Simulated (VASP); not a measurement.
# CoSi (P2_13) in VASP: a series of runs

The runs below take CoSi through single point, relaxation of cell and atoms, with LDA.

Program: VASP 6.6.1. These are calculated values, not measurements. Logs are shortened: lines on timing, memory, paths and dates and some standing lists are left out, and cuts for length are marked.

**1. The cell of the first run**

It takes space group P2_13 (No. 198, cubic). The conventional cell has a = 4.350 Å, b = 4.350 Å, c = 4.350 Å, α = 90.00°, β = 90.00°, γ = 90.00°. Co (site symmetry 3) has 7 Si at 2.28 to 2.38 Å and 6 Co at 2.68 Å within 3.0 Å. Si (site symmetry 3) has 7 Co at 2.28 to 2.38 Å and 6 Si at 2.69 Å within 3.0 Å.

**2. Single point, LDA**

File INCAR:

```
  PREC = Accurate
  ENCUT = 520
  EDIFF = 1E-6
  ISMEAR = 0
  SIGMA = 0.1
  LREAL = False
  LASPH = True
  NELM = 80
  ALGO = Normal
  ISIF = 2
  LWAVE = False
  LCHARG = False
  NBANDS = 36
```

File KPOINTS:

```
regular mesh
0
Gamma
  8 8 8
```

File POSCAR:

```
CoSi
1.0
    4.3503180116      0.0000000000      0.0000000000
    0.0000000000      4.3503180116      0.0000000000
    0.0000000000      0.0000000000      4.3503180116
Co Si
4 4
Direct
    0.1456880631      0.1456880631      0.1456880631
    0.3543119369      0.8543119369      0.6456880631
    0.6456880631      0.3543119369      0.8543119369
    0.8543119369      0.6456880631      0.3543119369
    0.8430817314      0.8430817314      0.8430817314
    0.6569182686      0.1569182686      0.3430817314
    0.3430817314      0.6569182686      0.1569182686
    0.1569182686      0.3430817314      0.6569182686
```

Potentials or basis: VASP PAW LDA potentials, release 64 (Co, Si).

Launch:

```console
$ cat potpaw_LDA.64/Co/POTCAR potpaw_LDA.64/Si/POTCAR > POTCAR
$ mpirun -np 1 vasp_std > vasp.out
```

OUTCAR:

```text
PREC = Accurate
   ENCUT = 520
   EDIFF = 1E-6
   ISMEAR = 0
   LREAL = False
   LASPH = True
   NELM = 80
   ISIF = 2

 ion  position               nearest neighbor table
   1  0.146  0.146  0.146-   5 2.28   6 2.29   7 2.29   8 2.29   7 2.38   8 2.38   6 2.38   3 2.68
                             4 2.68   2 2.68   2 2.68   4 2.68   3 2.68
   2  0.354  0.854  0.646-   6 2.28   5 2.29   7 2.29   8 2.29   7 2.38   8 2.38   5 2.38   1 2.68
                             1 2.68   3 2.68   3 2.68   4 2.68   4 2.68
   3  0.646  0.354  0.854-   7 2.28   6 2.29   5 2.29   8 2.29   8 2.38   6 2.38   5 2.38   1 2.68
                             4 2.68   2 2.68   2 2.68   4 2.68   1 2.68
   4  0.854  0.646  0.354-   8 2.28   6 2.29   7 2.29   5 2.29   6 2.38   5 2.38   7 2.38   1 2.68
                             3 2.68   2 2.68   1 2.68   2 2.68   3 2.68
   5  0.843  0.843  0.843-   1 2.28   2 2.29   3 2.29   4 2.29   3 2.38   4 2.38   2 2.38   6 2.69
                             7 2.69   8 2.69   6 2.69   8 2.69   7 2.69
   6  0.657  0.157  0.343-   2 2.28   1 2.29   3 2.29   4 2.29   3 2.38   4 2.38   1 2.38   8 2.69
                             5 2.69   5 2.69   7 2.69   7 2.69   8 2.69
   7  0.343  0.657  0.157-   3 2.28   2 2.29   1 2.29   4 2.29   4 2.38   2 2.38   1 2.38   8 2.69
                             5 2.69   8 2.69   6 2.69   6 2.69   5 2.69
   8  0.157  0.343  0.657-   4 2.28   2 2.29   3 2.29   1 2.29   2 2.38   1 2.38   3 2.38   7 2.69
                             5 2.69   7 2.69   5 2.69   6 2.69   6 2.69

  LATTYP: Found a simple cubic cell.
 ALAT       =     4.3503180116

  Lattice vectors:

 A1 = (   4.3503180116,   0.0000000000,   0.0000000000)
 A2 = (   0.0000000000,   4.3503180116,   0.0000000000)
 A3 = (   0.0000000000,   0.0000000000,   4.3503180116)

Analysis of symmetry for initial positions (statically):
=====================================================================
 Subroutine PRICEL returns:
 Original cell was already a primitive cell.

 Routine SETGRP: Setting up the symmetry group for a
 simple cubic supercell.

 Subroutine GETGRP returns: Found 12 space group operations
 (whereof  3 operations were pure point group operations)
 out of a pool of 48 trial point group operations.

The static configuration has the point symmetry C_3 .
 The point group associated with its full space group is T   .

Analysis of symmetry for dynamics (positions and initial velocities):
=====================================================================
 Subroutine PRICEL returns:
 Original cell was already a primitive cell.

 Routine SETGRP: Setting up the symmetry group for a
 simple cubic supercell.

 Subroutine GETGRP returns: Found 12 space group operations
 (whereof  3 operations were pure point group operations)
 out of a pool of 48 trial point group operations.

The dynamic configuration has the point symmetry C_3 .
 The point group associated with its full space group is T   .

 Subroutine INISYM returns: Found 12 space group operations
 (whereof  3 operations are pure point group operations),
 and found     1 'primitive' translations

----------------------------------------------------------------------------------------

                                     Primitive cell

  volume of cell :      82.3309

  direct lattice vectors                    reciprocal lattice vectors
     4.350318012  0.000000000  0.000000000     0.229868253  0.000000000  0.000000000
     0.000000000  4.350318012  0.000000000     0.000000000  0.229868253  0.000000000
     0.000000000  0.000000000  4.350318012     0.000000000  0.000000000  0.229868253

  length of vectors
     4.350318012  4.350318012  4.350318012     0.229868253  0.229868253  0.229868253

  position of ions in fractional coordinates (direct lattice)
     0.145688063  0.145688063  0.145688063
     0.354311937  0.854311937  0.645688063
     0.645688063  0.354311937  0.854311937
     0.854311937  0.645688063  0.354311937
     0.843081731  0.843081731  0.843081731
     0.656918269  0.156918269  0.343081731
     0.343081731  0.656918269  0.156918269
     0.156918269  0.343081731  0.656918269

  ion indices of the primitive-cell ions
   primitive index   ion index
                 1           1
                 2           2
                 3           3
                 4           4
                 5           5
                 6           6
                 7           7
                 8           8

----------------------------------------------------------------------------------------

 KPOINTS: regular mesh

Automatic generation of k-mesh.
 Grid dimensions read from file:
 generate k-points for:    8    8    8

 Generating k-lattice:

  Cartesian coordinates                     Fractional coordinates (reciprocal lattice)
     0.028733532  0.000000000  0.000000000     0.125000000  0.000000000  0.000000000
     0.000000000  0.028733532  0.000000000     0.000000000  0.125000000  0.000000000
     0.000000000  0.000000000  0.028733532     0.000000000  0.000000000  0.125000000

  Length of vectors
     0.028733532  0.028733532  0.028733532

  Shift w.r.t. Gamma in fractional coordinates (k-lattice)
     0.000000000  0.000000000  0.000000000

 Subroutine IBZKPT returns following result:
 ===========================================

 Found     45 irreducible k-points:

 Following reciprocal coordinates:
            Coordinates               Weight
  0.000000  0.000000  0.000000      1.000000
  0.125000  0.000000  0.000000      6.000000
  0.250000  0.000000  0.000000      6.000000
  0.375000  0.000000  0.000000      6.000000
  0.500000  0.000000  0.000000      3.000000
  0.125000  0.125000  0.000000     12.000000
[... 16 lines left out ...]
  0.250000  0.125000  0.125000     24.000000
  0.375000  0.125000  0.125000     24.000000
 [... further k-points ...]
   k-points           NKPTS =     45   k-points in BZ     NKDIM =     45   number of bands    NBANDS=     36
   number of dos      NEDOS =    301   number of ions     NIONS =      8
   total plane-waves  NPLWV =  32768
   dimension x,y,z NGX =    32 NGY =   32 NGZ =   32
   dimension x,y,z NGXF=    64 NGYF=   64 NGZF=   64
   ions per type =               4   4
   NGX,Y,Z   is equivalent  to a cutoff of  12.23, 12.23, 12.23 a.u.
   NGXF,Y,Z  is equivalent  to a cutoff of  24.46, 24.46, 24.46 a.u.
 SYSTEM =  unknown system
   PREC   = accura    normal or accurate (medium, high low for compatibility)
   ISTART =      0    job   : 0-new  1-cont  2-samecut
   ICHARG =      2    charge: 1-file 2-atom 10-const
   ISPIN  =      1    spin polarized calculation?
   LNONCOLLINEAR =      F non collinear calculations
   LSORBIT =      F    spin-orbit coupling
   LASPH  =      T    aspherical Exc in radial PAW
   ENCUT  =  520.0 eV  38.22 Ry    6.18 a.u.   8.09  8.09  8.09*2*pi/ulx,y,z
   NELM   =     80;   NELMIN=  2; NELMDL= -5     # of ELM steps
   EDIFF  = 0.1E-05   stopping-criterion for ELM
   LREAL  =      F    real-space projection
   EDIFFG = 0.1E-04   stopping-criterion for IOM
   NSW    =      0    number of steps for IOM
   IBRION =     -1    ionic relax: 0-MD 1-quasi-New 2-CG
   NFREE  =      0    steps in history (QN), initial steepest desc. (CG)
   ISIF   =      2    stress and relaxation
   ISYM   =      2    0-nonsym 1-usesym 2-fastsym
   POTIM  = 0.5000    time-step for ionic-motion
   TEBEG  =    0.0;   TEEND  =   0.0 temperature during run
   PSTRESS=    0.0 pullay stress
   NELECT =      52.0000    total number of electrons
   NUPDOWN=      -1.0000    fix difference up-down
   EMIN   =  10.00;   EMAX   =-10.00  energy-range for DOS
   EFERMI =   0.00;   METHOD = LEGACY
   ISMEAR =     0;   SIGMA  =   0.10  broadening in eV -4-tet -1-fermi 0-gaus
   EFERMI_NEDOS =   21; number of points for ismear=-14 and -15
   IALGO  =     38    algorithm
   IMIX   =      4    mixing-type and parameters
     AMIX     =   0.40;   BMIX     =  1.00
     AMIX_MAG =   1.60;   BMIX_MAG =  1.00
  volume/ion in A,a.u.               =      10.29        69.45
  Fermi-wavevector in a.u.,A,eV,Ry     =   1.404607  2.654323 26.843231  1.972922
  Thomas-Fermi vector in A             =   2.527152
   LORBIT       =      0    0 simple, 1 ext, 2 COOP (PROOUT), +10 PAW based schemes
   GGA     = CA    functional components
   LHFCALC =     F    Hartree Fock is set to
   AEXX    =    0.0000 exact exchange contribution
   IVDW    =     0    specifies the selected vdW correction
   LEPSILON=     F    determine dielectric tensor
   LRPA    =     F    only Hartree local field effects (RPA)
 non-spin polarized calculation
 Gauss-broadening in eV      SIGMA  =   0.10
  energy-cutoff  :      520.00
  volume of cell :       82.33
 maximum number of plane-waves:      2272
   NGX = 17   NGY = 17   NGZ = 17

 number of electron      51.9999982 magnetization

 Free energy of the ion-electron system (eV)
  ---------------------------------------------------
  ext. energy  EPLUGINS =         0.00000000
  ---------------------------------------------------
  free energy    TOTEN  =       -62.64456691 eV

  energy without entropy =      -62.63844125  energy(sigma->0) =      -62.64150408

 E-fermi :  12.8486     XC(G=0): -13.3345

 val. band max:       12.8336770680   @ k =   0.0000   0.0000   0.0000
 cond. band min:      12.9801002025   @ k =   0.3750   0.3750   0.3750
 fundamental gap:      0.1464231345
 Fermi energy:        12.8486456399

 k-point     1 :       0.0000    0.0000    0.0000
  band No.  band energies     occupation
      1      -1.2206      2.00000
      2       4.4445      2.00000
      3       4.4445      2.00000
      4       4.4445      2.00000
      5       7.1358      2.00000
      6       7.1358      2.00000
[... 28 lines left out ...]
     35      16.6510      0.00000
     36      17.8852      0.00000

 k-point     2 :       0.1250    0.0000    0.0000
  band No.  band energies     occupation
      1      -1.0993      2.00000
      2       3.6404      2.00000
      3       4.5183      2.00000
      4       5.0216      2.00000
      5       6.6893      2.00000
      6       7.2074      2.00000
[... 850 lines left out ...]
 k-point    24 :       0.3750    0.1250    0.1250
  band No.  band energies     occupation
      1       0.0777      2.00000
      2       1.7826      2.00000
      3       4.4681      2.00000
      4       5.4409      2.00000
      5       6.2163      2.00000
      6       6.9794      2.00000
[... 28 lines left out ...]
     35      17.9019      0.00000
     36      18.8011      0.00000

 [... further k-points ...]

------------------------ aborting loop because EDIFF is reached ----------------------------------------

  FORCE on cell =-STRESS in cart. coord.  units (eV):
  Direction    XX          YY          ZZ          XY          YZ          ZX
  --------------------------------------------------------------------------------------
  -------------------------------------------------------------------------------------
  Total        0.2232902      0.2232902      0.2232902      0.0000000     -0.0000000      0.0000000
  in kB        4.3452741      4.3452741      4.3452741      0.0000000     -0.0000000      0.0000000
  external PRESSURE =       4.3452741 kB  Pullay stress =       0.0000000 kB

 VOLUME and BASIS-vectors are now :
 -----------------------------------------------------------------------------
  energy-cutoff  :      520.00
  volume of cell :       82.33
      direct lattice vectors                 reciprocal lattice vectors
     4.350318012  0.000000000  0.000000000     0.229868253  0.000000000  0.000000000
     0.000000000  4.350318012  0.000000000     0.000000000  0.229868253  0.000000000
     0.000000000  0.000000000  4.350318012     0.000000000  0.000000000  0.229868253

 POSITION                                       TOTAL-FORCE (eV/Angst)
 -----------------------------------------------------------------------------------
      0.63379      0.63379      0.63379         0.005073      0.005073      0.005073
      1.54137      3.71653      2.80895        -0.005073     -0.005073      0.005073
      2.80895      1.54137      3.71653         0.005073     -0.005073     -0.005073
      3.71653      2.80895      1.54137        -0.005073      0.005073     -0.005073
      3.66767      3.66767      3.66767         0.002539      0.002539      0.002539
      2.85780      0.68264      1.49251        -0.002539     -0.002539      0.002539
      1.49251      2.85780      0.68264         0.002539     -0.002539     -0.002539
      0.68264      1.49251      2.85780        -0.002539      0.002539     -0.002539
 -----------------------------------------------------------------------------------
    total drift:                               -0.000000     -0.000000      0.000000

  FREE ENERGIE OF THE ION-ELECTRON SYSTEM (eV)
  ---------------------------------------------------
  free  energy   TOTEN  =       -62.6445669077 eV

  energy  without entropy=      -62.6384412542  energy(sigma->0) =      -62.64150408
```

Wall time 66 s (1 thread of Intel Xeon Platinum 8488C (Sapphire Rapids), shared host); peak memory 0.22 GiB.

What came out:

- Free energy: -62.6446 eV
- Pressure: 0.4 GPa
- Largest force: 0.009 eV/Å
- Band gap on the k mesh: zero (bands 26 and 27 overlap by 0.24 eV)

Forces on the atoms (eV/Å):
```
Co   0.005  0.005  0.005
Co  -0.005 -0.005  0.005
Co   0.005 -0.005 -0.005
Co  -0.005  0.005 -0.005
Si   0.003  0.003  0.003
Si  -0.003 -0.003  0.003
Si   0.003 -0.003 -0.003
Si  -0.003  0.003 -0.003
```

Caveat: the run has no spin polarisation.

(Continued in part 2 of 2.)
